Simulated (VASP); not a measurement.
A run of VASP 6.6.1:

INCAR

```
  PREC = Accurate
  ENCUT = 600
  EDIFF = 1E-6
  ISMEAR = 0
  SIGMA = 0.1
  LREAL = False
  LASPH = True
  NELM = 100
  ALGO = Normal
  ISIF = 3
  LWAVE = False
  LCHARG = False
  GGA = PE
  IBRION = 2
  NSW = 100
  EDIFFG = -0.05
```

KPOINTS

```
Automatic mesh
0
Gamma
  8 8 8
```

File POSCAR:

```
LaC2
1.0
   -1.9791042372      1.9791042372      3.2459344560
    1.9791042372     -1.9791042372      3.2459344560
    1.9791042372      1.9791042372     -3.2459344560
La C
1 2
Direct
    0.0000000000      0.0000000000      0.0000000000
    0.4060000000      0.4060000000      0.0000000000
    0.5940000000      0.5940000000      0.0000000000
```

Potentials or basis: VASP PAW PBE potentials, release 64 (La, C).

The run is started by

```sh
$ cat potpaw_PBE.64/La/POTCAR potpaw_PBE.64/C/POTCAR > POTCAR
$ mpirun -np 1 vasp_std > vasp.out
```

Hardware: 1 thread of AMD EPYC 9R45 96-Core Processor (Zen 5), on a shared host.

**Question.** Estimate the wall time of this run.

**Answer.** Run time: 3.3 min on 1 thread of AMD EPYC 9R45 96-Core Processor (Zen 5) (shared host), peak memory 0.23 GiB. Counts: scf iterations 87, k points 59, ion steps 11.
